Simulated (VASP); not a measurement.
# TeW (Fm-3m) in VASP: notebook

Runs on TeW. Level: PBE. Tasks: single point.

Everything below comes from runs of VASP 6.6.1. Logs are shortened: lines on timing, memory, paths and dates and some standing lists are left out, and cuts for length are marked.

### Step 1. The cell of the first run

Symmetry: Fm-3m, No. 225, cubic system. Conventional cell: a = 5.664 Å, b = 5.664 Å, c = 5.664 Å, α = 90.00°, β = 90.00°, γ = 90.00°. W (site symmetry m-3m) has 6 Te at 2.83 Å within 3.7 Å. Within 3.7 Å of Te (site symmetry m-3m) lie 6 W at 2.83 Å.

### Step 2. Single point, PBE, collinear spin

The input, INCAR:

```
SYSTEM = TeW
  PREC = Accurate
  ENCUT = 520
  EDIFF = 1E-7
  ISMEAR = 0
  SIGMA = 0.1
  LREAL = .FALSE.
  LASPH = .TRUE.
  NELM = 150
  ALGO = Normal
  ISIF = 2
  LWAVE = .FALSE.
  LCHARG = .TRUE.
  ISPIN = 2
  MAGMOM = 0.85 -0.01
  LORBIT = 11
  NUPDOWN = 1.0
  LMAXMIX = 4
  GGA = PE
  LELF = .TRUE.
  LVHAR = .TRUE.
  NBANDS = 21
```

The input, KPOINTS:

```
Automatic mesh
0
G
  14 14 14
  0 0 0
```

The input, POSCAR:

```
TeW
1.0
    0.0000000000      2.8320154610      2.8320154610
    2.8320154610      0.0000000000      2.8320154610
    2.8320154610      2.8320154610      0.0000000000
W Te
1 1
Direct
    0.0000000000      0.0000000000      0.0000000000
    0.5000000000      0.5000000000      0.5000000000
```

Potentials or basis: VASP PAW PBE potentials, release 64 (W_sv, Te).

Started as:

```console
cat potpaw_PBE.64/W_sv/POTCAR potpaw_PBE.64/Te/POTCAR > POTCAR
mpirun -np 1 vasp_std > vasp.out
```

OUTCAR:

```text
SYSTEM = TeW
   PREC = Accurate
   ENCUT = 520
   EDIFF = 1E-7
   ISMEAR = 0
   LREAL = .FALSE.
   LASPH = .TRUE.
   NELM = 150
   ISIF = 2
   ISPIN = 2
   LORBIT = 11
   NUPDOWN = 1.0
   GGA = PE

 ion  position               nearest neighbor table
   1  0.000  0.000  0.000-   2 2.83   2 2.83   2 2.83   2 2.83   2 2.83   2 2.83
   2  0.500  0.500  0.500-   1 2.83   1 2.83   1 2.83   1 2.83   1 2.83   1 2.83

  LATTYP: Found a face centered cubic cell.
 ALAT       =     5.6640309220

  Lattice vectors:

 A1 = (   0.0000000000,   2.8320154610,   2.8320154610)
 A2 = (   2.8320154610,   0.0000000000,   2.8320154610)
 A3 = (   2.8320154610,   2.8320154610,   0.0000000000)

Analysis of symmetry for initial positions (statically):
=====================================================================
 Subroutine PRICEL returns:
 Original cell was already a primitive cell.

 Routine SETGRP: Setting up the symmetry group for a
 face centered cubic supercell.

 Subroutine GETGRP returns: Found 48 space group operations
 (whereof 48 operations were pure point group operations)
 out of a pool of 48 trial point group operations.

The static configuration has the point symmetry O_h .

Analysis of symmetry for dynamics (positions and initial velocities):
=====================================================================
 Subroutine PRICEL returns:
 Original cell was already a primitive cell.

 Routine SETGRP: Setting up the symmetry group for a
 face centered cubic supercell.

 Subroutine GETGRP returns: Found 48 space group operations
 (whereof 48 operations were pure point group operations)
 out of a pool of 48 trial point group operations.

The dynamic configuration has the point symmetry O_h .

Analysis of structural, dynamic, and magnetic symmetry:
=====================================================================
 Subroutine PRICEL returns:
 Original cell was already a primitive cell.

 Routine SETGRP: Setting up the symmetry group for a
 face centered cubic supercell.

 Subroutine GETGRP returns: Found 48 space group operations
 (whereof 48 operations were pure point group operations)
 out of a pool of 48 trial point group operations.

The overall configuration has the point symmetry O_h .

 Subroutine INISYM returns: Found 48 space group operations
 (whereof 48 operations are pure point group operations),
 and found     1 'primitive' translations

----------------------------------------------------------------------------------------

[... 108 lines left out ...]
   EFERMI_NEDOS =   21; number of points for ismear=-14 and -15
   IALGO  =     38    algorithm
   IMIX   =      4    mixing-type and parameters
     AMIX     =   0.40;   BMIX     =  1.00
     AMIX_MAG =   1.60;   BMIX_MAG =  1.00
  volume/ion in A,a.u.               =      22.71       153.28
  Fermi-wavevector in a.u.,A,eV,Ry     =   1.245411  2.353485 21.103282  1.551047
  Thomas-Fermi vector in A             =   2.379634
   LORBIT       =     11    0 simple, 1 ext, 2 COOP (PROOUT), +10 PAW based schemes
   GGA     = PE    functional components
   LHFCALC =     F    Hartree Fock is set to
   AEXX    =    0.0000 exact exchange contribution
   IVDW    =     0    specifies the selected vdW correction
   LEPSILON=     F    determine dielectric tensor
   LRPA    =     F    only Hartree local field effects (RPA)
 spin polarized calculation
 Gauss-broadening in eV      SIGMA  =   0.10
  energy-cutoff  :      520.00
  volume of cell :       45.43
 maximum number of plane-waves:      1243
 NGX is ok and might be reduce to    30

 number of electron      19.9999998 magnetization       1.0000114

 Free energy of the ion-electron system (eV)
  ---------------------------------------------------
  ext. energy  EPLUGINS =         0.00000000
  ---------------------------------------------------
  free energy    TOTEN  =       -13.10886882 eV

  energy without entropy =      -13.08416125  energy(sigma->0) =      -13.09651504

 E-fermi :   9.4768     XC(G=0): -11.2429

 val. band max:        9.4757869093   @ k =  -0.2857   0.2857   0.0714
 cond. band min:       9.2946350577   @ k =   0.5000   0.2857   0.0714
 fundamental gap:     -0.1811518517
 Fermi energy:         9.2936241417

 spin component 1

 k-point     1 :       0.0000    0.0000    0.0000
  band No.  band energies     occupation
      1     -65.0356      1.00000
      2     -29.3239      1.00000
      3     -29.3239      1.00000
      4     -29.3239      1.00000
      5      -4.6320      1.00000
      6       7.5747      1.00000
[... 565 lines left out ...]
     20      22.2631      0.00000
     21      23.0508      0.00000

 [... further k-points ...]

 spin component 2

 k-point     1 :       0.0000    0.0000    0.0000
  band No.  band energies     occupation
      1     -64.6688      1.00000
      2     -28.8271      1.00000
      3     -28.8271      1.00000
      4     -28.8271      1.00000
      5      -4.5680      1.00000
      6       8.0458      1.00000
[... 565 lines left out ...]
     20      22.4700      0.00000
     21      23.2417      0.00000

 [... further k-points ...]
[... 5 lines left out ...]
  --------------------------------------------------------------------------------------
  -------------------------------------------------------------------------------------
  Total       -0.9618513     -0.9618513     -0.9618513     -0.0000000      0.0000000     -0.0000000
  in kB      -33.9235789    -33.9235789    -33.9235789     -0.0000000      0.0000000     -0.0000000
  external PRESSURE =     -33.9235789 kB  Pullay stress =       0.0000000 kB

 VOLUME and BASIS-vectors are now :
 -----------------------------------------------------------------------------
  energy-cutoff  :      520.00
  volume of cell :       45.43
      direct lattice vectors                 reciprocal lattice vectors
     0.000000000  2.832015461  2.832015461    -0.176552708  0.176552708  0.176552708
     2.832015461  0.000000000  2.832015461     0.176552708 -0.176552708  0.176552708
     2.832015461  2.832015461  0.000000000     0.176552708  0.176552708 -0.176552708

 POSITION                                       TOTAL-FORCE (eV/Angst)
 -----------------------------------------------------------------------------------
      0.00000      0.00000      0.00000         0.000000      0.000000     -0.000000
      2.83202      2.83202      2.83202        -0.000000     -0.000000      0.000000
 -----------------------------------------------------------------------------------
    total drift:                               -0.000000      0.000000      0.000000

  FREE ENERGIE OF THE ION-ELECTRON SYSTEM (eV)
  ---------------------------------------------------
  free  energy   TOTEN  =       -13.1088688188 eV

  energy  without entropy=      -13.0841612541  energy(sigma->0) =      -13.09651504

 total charge

# of ion       s       p       d       tot
------------------------------------------
    1        2.331   6.107   3.437  11.875
    2        1.328   1.967   0.131   3.426
--------------------------------------------------
tot          3.659   8.074   3.568  15.301

 magnetization (x)

# of ion       s       p       d       tot
------------------------------------------
    1        0.047   0.005   0.770   0.822
    2        0.001  -0.032   0.007  -0.023
--------------------------------------------------
tot          0.048  -0.027   0.777   0.799
```

OSZICAR:

```text
N       E                     dE             d eps       ncg     rms          rms(c)
DAV:   1     0.146581610609E+03    0.14658E+03   -0.90488E+03  8736   0.911E+02
DAV:   2    -0.778219644571E+01   -0.15436E+03   -0.14923E+03  9826   0.273E+02
DAV:   3    -0.133711466078E+02   -0.55890E+01   -0.55015E+01 10401   0.483E+01
DAV:   4    -0.134348540576E+02   -0.63707E-01   -0.63678E-01  9849   0.564E+00
DAV:   5    -0.134360373515E+02   -0.11833E-02   -0.11833E-02 10259   0.781E-01    0.127E+01
DAV:   6    -0.131263667502E+02    0.30967E+00   -0.11882E+00  9541   0.682E+00    0.506E+00
DAV:   7    -0.131127935959E+02    0.13573E-01   -0.44121E-02  9506   0.143E+00    0.289E+00
DAV:   8    -0.131091212396E+02    0.36724E-02   -0.12801E-02 10127   0.647E-01    0.118E+00
DAV:   9    -0.131088621249E+02    0.25911E-03   -0.10048E-03  9995   0.186E-01    0.179E-01
DAV:  10    -0.131088613606E+02    0.76425E-06   -0.89397E-05  9761   0.666E-02    0.106E-01
DAV:  11    -0.131088619073E+02   -0.54669E-06   -0.75702E-05  9724   0.630E-02    0.350E-02
DAV:  12    -0.131088703220E+02   -0.84147E-05   -0.60437E-06 10223   0.208E-02    0.930E-03
DAV:  13    -0.131088697766E+02    0.54536E-06   -0.31228E-07  9741   0.419E-03    0.548E-03
DAV:  14    -0.131088688563E+02    0.92038E-06   -0.21777E-07  8821   0.375E-03    0.119E-03
DAV:  15    -0.131088688188E+02    0.37462E-07   -0.26250E-08  5198   0.108E-03
   1 F= -.13108869E+02 E0= -.13096515E+02  d E =-.247076E-01  mag=     1.0000
```

Wall time 1.7 min (1 thread of AMD EPYC 9R45 (Zen 5), shared host); peak memory 0.27 GiB.

What came out:

| Property | Result |
| --- | --- |
| Free energy | -13.1089 eV |
| Pressure | -3.4 GPa |
| Net moment | 1.00 μB per cell |
| Site moments | W +0.82; Te -0.02 μB |
| Valence electrons inside the program's atomic spheres | W 11.88; Te 3.43 |

Caveat: the cell stands under tension; spin-orbit coupling is left out, which moves the levels of the heavy elements; the total moment is fixed, so each spin has its own Fermi level and the state may be an excited one.

### Step 3. Single point, PBE, collinear spin

The input, INCAR:

```
PREC     = Accurate       # precision mode
ENCUT    = 520            # plane-wave cutoff, eV
EDIFF    = 1E-6           # SCF threshold, eV
ISMEAR   = 0              # smearing method
SIGMA    = 0.1            # smearing width, eV
LREAL    = False          # projectors in reciprocal space
LASPH    = True           # aspherical terms in the spheres
NELM     = 150            # most SCF steps
ALGO     = Normal         # electronic algorithm
ISIF     = 2              # what is computed and relaxed
LWAVE    = False          # write WAVECAR
LCHARG   = True           # write CHGCAR
ISPIN    = 2              # spin polarisation
MAGMOM   = 1.06 -0.01     # initial moments
LORBIT   = 11             # projections on sites
NUPDOWN  = 1.25           # fixed moment
LMAXMIX  = 4              # l up to which the mixer works
GGA      = PE             # functional
LELF     = True           # ELF
LVHAR    = True         
NBANDS   = 21             # bands
```

The input, KPOINTS:

```
regular mesh
0
Gamma
  14 14 14
```

POSCAR is that of step 2.

Potentials or basis: VASP PAW PBE potentials, release 64 (W_sv, Te).

Started as:

```console
cat potpaw_PBE.64/W_sv/POTCAR potpaw_PBE.64/Te/POTCAR > POTCAR
mpirun -np 1 vasp_std > vasp.out
```

It took 98 s on 1 thread of AMD EPYC 9R45 (Zen 5), shared host; peak memory 0.26 GiB.

It converged, with:

* Free energy: -13.1337 eV
* Pressure: -3.0 GPa
* Net moment: 1.25 μB per cell
* Site moments: W +1.02; Te -0.03 μB
* Valence electrons inside the program's atomic spheres: W 11.88; Te 3.43

Caveat: the cell stands under tension; spin-orbit coupling is left out, which moves the levels of the heavy elements; the total moment is fixed, so each spin has its own Fermi level and the state may be an excited one.

### Step 4. Single point, PBE, collinear spin

The input, INCAR:

```
PREC = Accurate
ENCUT = 520
EDIFF = 1E-6
ISMEAR = 0
SIGMA = 0.1
LREAL = False
LASPH = True
NELM = 150
ALGO = Normal
ISIF = 2
LWAVE = False
LCHARG = True
ISPIN = 2
MAGMOM = 1.26 -0.01
LORBIT = 11
NUPDOWN = 1.5
LMAXMIX = 4
GGA = PE
LELF = True
LVHAR = True
NBANDS = 21
```

KPOINTS is that of step 3.

POSCAR is that of step 3.

Started as:

```console
cat potpaw_PBE.64/W_sv/POTCAR potpaw_PBE.64/Te/POTCAR > POTCAR
mpirun -np 1 vasp_std > vasp.out
```

It took 1.7 min on 1 thread of AMD EPYC 9R45 (Zen 5), shared host; peak memory 0.26 GiB.

The run converged. Its results:

```
Free energy                                           : -13.1608 eV
Pressure                                              : -2.5 GPa
Net moment                                            : 1.50 μB per cell
Site moments                                          : W +1.22; Te -0.03 μB
Valence electrons inside the program's atomic spheres : W 11.88; Te 3.43
```

Caveat: spin-orbit coupling is left out, which moves the levels of the heavy elements; the total moment is fixed, so each spin has its own Fermi level and the state may be an excited one.

### Step 5. Single point, PBE, collinear spin

The input, INCAR:

```
PREC = Accurate ; ENCUT = 520
EDIFF = 1E-6 ; ISMEAR = 0
SIGMA = 0.1 ; LREAL = False
LASPH = True ; NELM = 150
ALGO = Normal ; ISIF = 2
LWAVE = False ; LCHARG = False
ISPIN = 2 ; MAGMOM = 1.47 -0.01
LORBIT = 11 ; NUPDOWN = 1.75
LMAXMIX = 4 ; GGA = PE
NBANDS = 21
```

KPOINTS is that of step 4.

POSCAR is that of step 4.

Potentials or basis: VASP PAW PBE potentials, release 64 (W_sv, Te).

Started as:

```console
cat potpaw_PBE.64/W_sv/POTCAR potpaw_PBE.64/Te/POTCAR > POTCAR
mpirun -np 1 vasp_std > vasp.out
```

OUTCAR:

```text
PREC = Accurate
   ENCUT = 520
   EDIFF = 1E-6
   ISMEAR = 0
   LREAL = False
   LASPH = True
   NELM = 150
   ISIF = 2
   ISPIN = 2
   LORBIT = 11
   NUPDOWN = 1.75
   GGA = PE

 ion  position               nearest neighbor table
   1  0.000  0.000  0.000-   2 2.83   2 2.83   2 2.83   2 2.83   2 2.83   2 2.83
   2  0.500  0.500  0.500-   1 2.83   1 2.83   1 2.83   1 2.83   1 2.83   1 2.83

  LATTYP: Found a face centered cubic cell.
 ALAT       =     5.6640309220

  Lattice vectors:

 A1 = (   0.0000000000,   2.8320154610,   2.8320154610)
 A2 = (   2.8320154610,   0.0000000000,   2.8320154610)
[... 1367 lines left out ...]

 VOLUME and BASIS-vectors are now :
 -----------------------------------------------------------------------------
  energy-cutoff  :      520.00
  volume of cell :       45.43
      direct lattice vectors                 reciprocal lattice vectors
     0.000000000  2.832015461  2.832015461    -0.176552708  0.176552708  0.176552708
     2.832015461  0.000000000  2.832015461     0.176552708 -0.176552708  0.176552708
     2.832015461  2.832015461  0.000000000     0.176552708  0.176552708 -0.176552708

 POSITION                                       TOTAL-FORCE (eV/Angst)
 -----------------------------------------------------------------------------------
      0.00000      0.00000      0.00000        -0.000000      0.000000     -0.000000
      2.83202      2.83202      2.83202         0.000000     -0.000000      0.000000
 -----------------------------------------------------------------------------------
    total drift:                               -0.000000      0.000000      0.000000

  FREE ENERGIE OF THE ION-ELECTRON SYSTEM (eV)
  ---------------------------------------------------
  free  energy   TOTEN  =       -13.1861017238 eV

  energy  without entropy=      -13.1717023461  energy(sigma->0) =      -13.17890203

 total charge

# of ion       s       p       d       tot
------------------------------------------
    1        2.332   6.107   3.449  11.888
    2        1.329   1.976   0.125   3.430
--------------------------------------------------
tot          3.662   8.083   3.574  15.318

 magnetization (x)

# of ion       s       p       d       tot
------------------------------------------
    1        0.091   0.011   1.316   1.418
    2        0.003  -0.059   0.023  -0.033
--------------------------------------------------
tot          0.094  -0.048   1.339   1.385
```

stdout:

```text
POSCAR found type information on POSCAR W Te
 POSCAR found :  2 types and       2 ions
 scaLAPACK will be used
 LDA part: xc-table for (Slater+PW92), standard interpolation
 POSCAR, INCAR and KPOINTS ok, starting setup
 FFT: planning ... GRIDC
 FFT: planning ... GRID_SOFT
 FFT: planning ... GRID
 WAVECAR not read
 entering main loop
```

It took 92 s on 1 thread of AMD EPYC 9R45 (Zen 5), shared host; peak memory 0.26 GiB.

Results:

| Property | Result |
| --- | --- |
| Free energy | -13.1861 eV |
| Pressure | -1.9 GPa |
| Net moment | 1.75 μB per cell |
| Site moments | W +1.42; Te -0.03 μB |
| Valence electrons inside the program's atomic spheres | W 11.89; Te 3.43 |

Caveat: spin-orbit coupling is left out, which moves the levels of the heavy elements; the total moment is fixed, so each spin has its own Fermi level and the state may be an excited one.

[end of part 1 of 2]
